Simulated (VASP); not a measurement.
# Na (I4/mmm) in VASP: single point with r2SCAN

Aim: the single point of Na with r2SCAN.

All numbers are computed with VASP 6.6.1; they aren't measurements. Logs are shortened: lines on timing, memory, paths and dates and some standing lists are left out, and cuts for length are marked.

### Step 1. The cell of the first run

Symmetry: I4/mmm, No. 139, tetragonal system. Conventional cell: a = 4.297 Å, b = 4.297 Å, c = 4.087 Å, α = 90.00°, β = 90.00°, γ = 90.00°. Within 4.8 Å of Na (site symmetry 4/mmm) lie 14 Na at 3.66 to 4.30 Å.

### Step 2. Single point, r2SCAN

POSCAR

```
Na
1.0
   -2.1487379581      2.1487379581      2.0436417037
    2.1487379581     -2.1487379581      2.0436417037
    2.1487379581      2.1487379581     -2.0436417037
Na
1
Direct
    0.0000000000      0.0000000000      0.0000000000
```

INCAR.step1

```
ALGO     = Normal         # electronic algorithm
EDIFF    = 1E-4           # SCF threshold, eV
ENCUT    = 520            # plane-wave cutoff, eV
GGA      = PE             # functional
ISMEAR   = 0              # smearing method
LASPH    = T              # aspherical terms in the spheres
LCHARG   = F              # write CHGCAR
LREAL    = F              # projectors in reciprocal space
LWAVE    = T              # write WAVECAR
NBANDS   = 10             # bands
NELM     = 100            # most SCF steps
PREC     = Accurate       # precision mode
SIGMA    = 0.1            # smearing width, eV
```

INCAR.step2

```
ALGO     = Normal         # electronic algorithm
EDIFF    = 1E-7           # SCF threshold, eV
ENCUT    = 520            # plane-wave cutoff, eV
ISIF     = 2              # what is computed and relaxed
ISMEAR   = 0              # smearing method
ISTART   = 1            
LASPH    = T              # aspherical terms in the spheres
LCHARG   = F              # write CHGCAR
LMIXTAU  = T            
LREAL    = F              # projectors in reciprocal space
LWAVE    = F              # write WAVECAR
METAGGA  = R2SCAN         # meta-GGA
NBANDS   = 10             # bands
NELM     = 100            # most SCF steps
PREC     = Accurate       # precision mode
SIGMA    = 0.1            # smearing width, eV
```

KPOINTS

```
k-points
0
Gamma
  14 14 14
```

Potentials or basis: VASP PAW PBE potentials, release 64 (Na_pv).

The run is started by

```
cat potpaw_PBE.64/Na_pv/POTCAR > POTCAR
cp INCAR.step1 INCAR
mpirun -np 1 vasp_std > vasp.out
cp INCAR.step2 INCAR
mpirun -np 1 vasp_std > vasp.out
```

OUTCAR:

```text
EDIFF = 1E-7
   ENCUT = 520
   ISIF = 2
   ISMEAR = 0
   ISTART = 1
   LASPH = T
   LREAL = F
   METAGGA = R2SCAN
   NELM = 100
   PREC = Accurate

 ion  position               nearest neighbor table
   1  0.000  0.000  0.000-

  LATTYP: Found a body centered tetragonal cell.
 ALAT       =     4.2974759162
 C/A-ratio  =     0.9510893108

  Lattice vectors:

 A1 = (  -2.1487379581,   2.1487379581,   2.0436417037)
 A2 = (   2.1487379581,  -2.1487379581,   2.0436417037)
 A3 = (   2.1487379581,   2.1487379581,  -2.0436417037)

Analysis of symmetry for initial positions (statically):
=====================================================================
 Subroutine PRICEL returns:
 Original cell was already a primitive cell.

 Routine SETGRP: Setting up the symmetry group for a
 body centered tetragonal supercell.

 Subroutine GETGRP returns: Found 16 space group operations
 (whereof 16 operations were pure point group operations)
 out of a pool of 16 trial point group operations.

The static configuration has the point symmetry D_4h.

Analysis of symmetry for dynamics (positions and initial velocities):
=====================================================================
 Subroutine PRICEL returns:
 Original cell was already a primitive cell.

 Routine SETGRP: Setting up the symmetry group for a
 body centered tetragonal supercell.

 Subroutine GETGRP returns: Found 16 space group operations
 (whereof 16 operations were pure point group operations)
 out of a pool of 16 trial point group operations.

The dynamic configuration has the point symmetry D_4h.

 Subroutine INISYM returns: Found 16 space group operations
 (whereof 16 operations are pure point group operations),
 and found     1 'primitive' translations

----------------------------------------------------------------------------------------

                                     Primitive cell

  volume of cell :      37.7426

  direct lattice vectors                    reciprocal lattice vectors
    -2.148737958  2.148737958  2.043641704     0.000000000  0.232694730  0.244661282
     2.148737958 -2.148737958  2.043641704     0.232694730  0.000000000  0.244661282
     2.148737958  2.148737958 -2.043641704     0.232694730  0.232694730  0.000000000

  length of vectors
     3.662051479  3.662051479  3.662051479     0.337647717  0.337647717  0.329080044

  position of ions in fractional coordinates (direct lattice)
     0.000000000  0.000000000  0.000000000

  ion indices of the primitive-cell ions
   primitive index   ion index
                 1           1

----------------------------------------------------------------------------------------

 KPOINTS: k-points

Automatic generation of k-mesh.
 Grid dimensions read from file:
 generate k-points for:   14   14   14

 Generating k-lattice:

  Cartesian coordinates                     Fractional coordinates (reciprocal lattice)
     0.000000000  0.016621052  0.017475806     0.071428571  0.000000000  0.000000000
     0.016621052  0.000000000  0.017475806     0.000000000  0.071428571  0.000000000
     0.016621052  0.016621052  0.000000000     0.000000000  0.000000000  0.071428571

  Length of vectors
     0.024117694  0.024117694  0.023505717

  Shift w.r.t. Gamma in fractional coordinates (k-lattice)
     0.000000000  0.000000000  0.000000000

 Subroutine IBZKPT returns following result:
 ===========================================

 Found    244 irreducible k-points:

 Following reciprocal coordinates:
            Coordinates               Weight
  0.000000  0.000000  0.000000      1.000000
  0.071429  0.000000  0.000000      8.000000
  0.142857  0.000000 -0.000000      8.000000
  0.214286 -0.000000  0.000000      8.000000
  0.285714  0.000000 -0.000000      8.000000
  0.357143  0.000000 -0.000000      8.000000
[... 16 lines left out ...]
  0.214286  0.142857 -0.000000     16.000000
  0.285714  0.142857 -0.000000     16.000000
 [... further k-points ...]
   k-points           NKPTS =    244   k-points in BZ     NKDIM =    244   number of bands    NBANDS=     10
   number of dos      NEDOS =    301   number of ions     NIONS =      1
   total plane-waves  NPLWV =  21952
   dimension x,y,z NGX =    28 NGY =   28 NGZ =   28
   dimension x,y,z NGXF=    56 NGYF=   56 NGZF=   56
   ions per type =               1
   NGX,Y,Z   is equivalent  to a cutoff of  12.71, 12.71, 12.71 a.u.
   NGXF,Y,Z  is equivalent  to a cutoff of  25.42, 25.42, 25.42 a.u.
 SYSTEM =  unknown system
   PREC   = accura    normal or accurate (medium, high low for compatibility)
   ISTART =      1    job   : 0-new  1-cont  2-samecut
   ICHARG =      0    charge: 1-file 2-atom 10-const
   ISPIN  =      1    spin polarized calculation?
   LNONCOLLINEAR =      F non collinear calculations
   LSORBIT =      F    spin-orbit coupling
   LASPH  =      T    aspherical Exc in radial PAW
   ENCUT  =  520.0 eV  38.22 Ry    6.18 a.u.   6.81  6.81  6.81*2*pi/ulx,y,z
   NELM   =    100;   NELMIN=  2; NELMDL=  0     # of ELM steps
   EDIFF  = 0.1E-06   stopping-criterion for ELM
   LREAL  =      F    real-space projection
   EDIFFG = 0.1E-05   stopping-criterion for IOM
   NSW    =      0    number of steps for IOM
   IBRION =     -1    ionic relax: 0-MD 1-quasi-New 2-CG
   NFREE  =      0    steps in history (QN), initial steepest desc. (CG)
   ISIF   =      2    stress and relaxation
   ISYM   =      2    0-nonsym 1-usesym 2-fastsym
   POTIM  = 0.5000    time-step for ionic-motion
   TEBEG  =    0.0;   TEEND  =   0.0 temperature during run
   PSTRESS=    0.0 pullay stress
   NELECT =       7.0000    total number of electrons
   NUPDOWN=      -1.0000    fix difference up-down
   EMIN   =  10.00;   EMAX   =-10.00  energy-range for DOS
   EFERMI =   0.00;   METHOD = LEGACY
   ISMEAR =     0;   SIGMA  =   0.10  broadening in eV -4-tet -1-fermi 0-gaus
   EFERMI_NEDOS =   21; number of points for ismear=-14 and -15
   IALGO  =     38    algorithm
   IMIX   =      4    mixing-type and parameters
     AMIX     =   0.40;   BMIX     =  1.00
     AMIX_MAG =   1.60;   BMIX_MAG =  1.00
  volume/ion in A,a.u.               =      37.74       254.70
  Fermi-wavevector in a.u.,A,eV,Ry     =   0.933606  1.764259 11.859112  0.871620
  Thomas-Fermi vector in A             =   2.060325
   LORBIT       =      0    0 simple, 1 ext, 2 COOP (PROOUT), +10 PAW based schemes
   METAGGA = R2SCAN    functional components
   LHFCALC =     F    Hartree Fock is set to
   AEXX    =    0.0000 exact exchange contribution
   IVDW    =     0    specifies the selected vdW correction
   LEPSILON=     F    determine dielectric tensor
   LRPA    =     F    only Hartree local field effects (RPA)
 non-spin polarized calculation
 Gauss-broadening in eV      SIGMA  =   0.10
  energy-cutoff  :      520.00
  volume of cell :       37.74
 maximum number of plane-waves:      1032
   NGX = 13   NGY = 13   NGZ = 13

 number of electron       7.0000002 magnetization

 Free energy of the ion-electron system (eV)
  ---------------------------------------------------
  ext. energy  EPLUGINS =         0.00000000
  ---------------------------------------------------
  free energy    TOTEN  =        -3.55483630 eV

  energy without entropy =       -3.55290674  energy(sigma->0) =       -3.55387152

 E-fermi :   0.2835     XC(G=0):  -6.8678

 val. band max:        0.2433832493   @ k =  -0.0714   0.4286   0.0714
 cond. band min:       0.3174382001   @ k =   0.5000   0.3571  -0.0000
 fundamental gap:      0.0740549508
 Fermi energy:         0.2835147151

 k-point     1 :       0.0000    0.0000    0.0000
  band No.  band energies     occupation
      1     -25.7296      2.00000
      2     -25.7293      2.00000
      3     -25.7291      2.00000
      4      -3.1534      2.00000
      5      12.0721      0.00000
      6      12.8932      0.00000
      7      12.8935      0.00000
      8      13.3922      0.00000
      9      14.0530      0.00000
     10      14.0530      0.00000

 k-point     2 :       0.0714    0.0000    0.0000
  band No.  band energies     occupation
      1     -25.7311      2.00000
      2     -25.7298      2.00000
      3     -25.7295      2.00000
      4      -3.0568      2.00000
      5      11.6266      0.00000
      6      11.6608      0.00000
      7      12.4171      0.00000
      8      12.7834      0.00000
      9      13.5172      0.00000
     10      14.7176      0.00000

 k-point     3 :       0.1429    0.0000   -0.0000
  band No.  band energies     occupation
      1     -25.7358      2.00000
      2     -25.7314      2.00000
      3     -25.7296      2.00000
      4      -2.7680      2.00000
      5       9.6841      0.00000
      6      10.8301      0.00000
      7      11.7191      0.00000
      8      11.9768      0.00000
      9      13.1253      0.00000
     10      14.9740      0.00000

 k-point     4 :       0.2143   -0.0000    0.0000
  band No.  band energies     occupation
      1     -25.7426      2.00000
      2     -25.7338      2.00000
      3     -25.7297      2.00000
      4      -2.2902      2.00000
      5       7.7633      0.00000
      6      10.0814      0.00000
      7      11.1001      0.00000
      8      11.2678      0.00000
      9      12.6463      0.00000
     10      15.2709      0.00000
[... 222 lines left out ...]
 k-point    22 :       0.1429    0.1429   -0.0000
  band No.  band energies     occupation
      1     -25.7459      2.00000
      2     -25.7339      2.00000
      3     -25.7315      2.00000
      4      -1.9867      2.00000
      5       7.5903      0.00000
      6       8.2451      0.00000
      7      10.3352      0.00000
      8      12.3259      0.00000
      9      13.2112      0.00000
     10      15.1826      0.00000

 k-point    23 :       0.2143    0.1429   -0.0000
  band No.  band energies     occupation
      1     -25.7518      2.00000
      2     -25.7367      2.00000
      3     -25.7320      2.00000
      4      -1.3196      2.00000
      5       6.0406      0.00000
      6       7.4017      0.00000
      7       9.8335      0.00000
      8      12.0134      0.00000
      9      13.4128      0.00000
     10      14.8590      0.00000

 k-point    24 :       0.2857    0.1429   -0.0000
  band No.  band energies     occupation
      1     -25.7568      2.00000
      2     -25.7397      2.00000
      3     -25.7322      2.00000
      4      -0.4781      2.00000
      5       4.4579      0.00000
      6       6.8849      0.00000
      7       9.4824      0.00000
      8      11.6405      0.00000
      9      13.7010      0.00000
     10      14.8131      0.00000

 [... further k-points ...]

------------------------ aborting loop because EDIFF is reached ----------------------------------------

  FORCE on cell =-STRESS in cart. coord.  units (eV):
  Direction    XX          YY          ZZ          XY          YZ          ZX
  --------------------------------------------------------------------------------------
  -------------------------------------------------------------------------------------
  Total        0.0022685      0.0022685      0.0195062      0.0000000      0.0000000      0.0000000
  in kB        0.0962976      0.0962976      0.8280391      0.0000000      0.0000000      0.0000000
  external PRESSURE =       0.3402115 kB  Pullay stress =       0.0000000 kB

 VOLUME and BASIS-vectors are now :
 -----------------------------------------------------------------------------
  energy-cutoff  :      520.00
  volume of cell :       37.74
      direct lattice vectors                 reciprocal lattice vectors
    -2.148737958  2.148737958  2.043641704     0.000000000  0.232694730  0.244661282
     2.148737958 -2.148737958  2.043641704     0.232694730  0.000000000  0.244661282
     2.148737958  2.148737958 -2.043641704     0.232694730  0.232694730  0.000000000

 POSITION                                       TOTAL-FORCE (eV/Angst)
 -----------------------------------------------------------------------------------
      0.00000      0.00000      0.00000         0.000000     -0.000000      0.000000
 -----------------------------------------------------------------------------------
    total drift:                                0.000000     -0.000000      0.000000

  FREE ENERGIE OF THE ION-ELECTRON SYSTEM (eV)
  ---------------------------------------------------
  free  energy   TOTEN  =        -3.5548363039 eV

  energy  without entropy=       -3.5529067436  energy(sigma->0) =       -3.55387152
```

Wall time 3.2 min (1 thread of AMD EPYC 9R45 (Zen 5), shared host); peak memory 0.18 GiB.

Results:

```yaml
Free_energy: -3.5548 eV
Pressure: 0.0 GPa
Band_gap_on_the_k_mesh: zero (an odd number of electrons rules out a gap without spin polarisation)
```

Caveat: the PAW data sets were made with another functional, which shifts forces and pressure a little.

The gap in the log of VASP goes by the Fermi energy; the results here count the filled bands.